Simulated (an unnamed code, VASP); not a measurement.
# Two plane-wave programs on AlN

The input POSCAR:

```
AlN
1.0
    3.1066653386      0.0000000000      0.0349499851
   -1.5533326693      2.6904511043     -0.0174749925
    0.0560070544      0.0000000000      4.9784048354
Al N
2 2
Direct
    0.3333333333      0.6666666667      0.0016929024
    0.6666666667      0.3333333333      0.5016929024
    0.3333333333      0.6666666667      0.3833070976
    0.6666666667      0.3333333333      0.8833070976
```

INCAR.step1

```
ALGO     = Normal         # electronic algorithm
EDIFF    = 1E-4           # SCF threshold, eV
ENCUT    = 520            # plane-wave cutoff, eV
GGA      = PE             # functional
ISMEAR   = 0              # smearing method
LASPH    = T              # aspherical terms in the spheres
LCHARG   = F              # write CHGCAR
LREAL    = F              # projectors in reciprocal space
LWAVE    = T              # write WAVECAR
NBANDS   = 16             # bands
NELM     = 80             # most SCF steps
PREC     = Accurate       # precision mode
SIGMA    = 0.05           # smearing width, eV
```

Contents of INCAR.step2:

```
ALGO     = Normal         # electronic algorithm
EDIFF    = 1E-6           # SCF threshold, eV
ENCUT    = 520            # plane-wave cutoff, eV
ISIF     = 2              # what is computed and relaxed
ISMEAR   = 0              # smearing method
ISTART   = 1            
LASPH    = T              # aspherical terms in the spheres
LCHARG   = T              # write CHGCAR
LELF     = T              # ELF
LMIXTAU  = T            
LREAL    = F              # projectors in reciprocal space
LVHAR    = T            
LWAVE    = F              # write WAVECAR
METAGGA  = R2SCAN         # meta-GGA
NBANDS   = 16             # bands
NELM     = 80             # most SCF steps
PREC     = Accurate       # precision mode
SIGMA    = 0.05           # smearing width, eV
```

Contents of KPOINTS:

```
k-points
0
Gamma
  12 12 6
```

Input for the unnamed code:

```yaml
crystal:
  lattice:
    - [3.1066653386, 0.0, 0.0349499851]
    - [-1.5533326693, 2.6904511043, -0.0174749925]
    - [0.0560070544, 0.0, 4.9784048354]
  atoms:
    - { symbol: Al, position: [0.3333333333, 0.6666666667, 0.0016929024] }
    - { symbol: Al, position: [0.6666666667, 0.3333333333, 0.5016929024] }
    - { symbol: "N", position: [0.3333333333, 0.6666666667, 0.3833070976] }
    - { symbol: "N", position: [0.6666666667, 0.3333333333, 0.8833070976] }
basis:
  ecutwfc: 500
kpoints:
  mp_grid: { grid: [12, 12, 6] }
hamiltonian:
  xc: r2scan
scf:
  occupations: { method: gaussian, width: 0.05 }
output:
  forces: true
  stress: true
  eigenvalues: true
```

Change from the starting cell: strain +0.0225 x Voigt [0, 0, 0, 0, 1, 0], atoms carried along.

Alike in both runs: task single point; functional r2SCAN; k mesh 12 × 12 × 6; occupations gaussian, width 0.05 eV; no spin polarisation.

```csv
,VASP,unnamed code
version,VASP 6.6.1,unnamed code
potentials or method,"VASP PAW PBE potentials, release 64 (Al, N)","scalar-relativistic, plane waves, PAW"
plane-wave cutoff (eV),520,500
valence electrons in the cell,16,16
```

```csv
,VASP,unnamed code,unnamed code less VASP
gap on the k mesh at the Fermi level (eV),4.90,4.86,-0.040
least direct gap on the mesh (eV),4.90,4.86,-0.040
pressure (GPa),-0.3,0.1,+0.40
"traceless stress, the component that is largest in VASP (GPa)",-3.09,-3.07,+0.020
rms of the force components (eV/Å),0.069,0.067,-0.0012
```

VASP's potentials were made for PBE, not for r2SCAN. Atom by atom the forces differ by 0.001 eV/Å (rms over components).

How long it took:

- unnamed code: 21 s of wall time on 1 thread of an Intel Xeon Platinum 8375C (Ice Lake), started by `dft run input.yaml --threads 1 --pin off --max-ram 2560MiB --backend cpu --events-out ev --progress --plain --runs-dir out`.

Each run was timed once on a host shared with other jobs, which can slow it. A time includes anything else that the run computed. The unnamed code was a development build.
